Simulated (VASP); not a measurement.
# Te2Mo: single point with PBE+D3(BJ)

Te2Mo, a slab with vacuum:

```
CELL_PARAMETERS angstrom
3.25263 0.00000 0.00000
0.00000 6.08111 0.00000
0.00000 0.00000 34.21845
ATOMIC_POSITIONS crystal
Te 0.25000 0.49751 0.43809
Te 0.75000 0.99123 0.45371
Te 0.25000 0.85506 0.54629
Te 0.75000 0.34878 0.56191
Mo 0.75000 0.60742 0.49754
Mo 0.25000 0.23888 0.50246
```

This cell differs from its parent crystal: biaxial strain -0.040, then relaxed in part.

```
Program                : VASP 6.6.1
Task                   : single point
Functional             : PBE
Dispersion             : D3(BJ)
Potentials or basis    : VASP PAW PBE potentials, release 64 (Te, Mo_sv)
Cutoff                 : 520 eV
k mesh                 : 10 × 6 × 1
Occupations            : gaussian, width 0.1 eV
Spin                   : no spin polarisation
Dipole correction      : yes
Further INCAR settings : ALGO = Normal; EDIFF = 1e-06; NBANDS = 35
```

The largest force is 0.013 eV/Å and the band gap on the k mesh is zero (bands 26 and 27 overlap by 0.69 eV). The dispersion energy per atom is -0.426 eV.

Forces in eV/Å, atoms in the order of the input:
```
Te   0.000  0.000 -0.007
Te   0.000  0.001 -0.011
Te   0.000 -0.001  0.011
Te   0.000  0.000  0.007
Mo   0.000  0.013  0.000
Mo   0.000 -0.013  0.000
```

Levels at points of the mesh, in eV from the Fermi level:
```csv
k point,band 24,band 25,band 26,band 27,band 28,band 29
"(0.00, 0.00, 0.00)",-0.33,-0.26,0.48,0.66,1.31,1.63
"(0.50, 0.00, 0.00)",-2.10,-1.69,-1.69,0.98,0.98,1.34
"(0.00, 0.50, 0.00)",-1.53,-0.70,-0.12,-0.09,0.97,1.66
"(0.50, 0.50, 0.00)",-1.67,-1.13,-1.13,1.01,1.01,1.67
```

Wall time 17 min on 1 thread of AMD EPYC 7R13 (shared host), peak memory 0.91 GiB.

Caveat: the cell differs from its parent crystal (biaxial strain -0.040, then relaxed in part); spin-orbit coupling is left out, which moves the levels of the heavy elements.
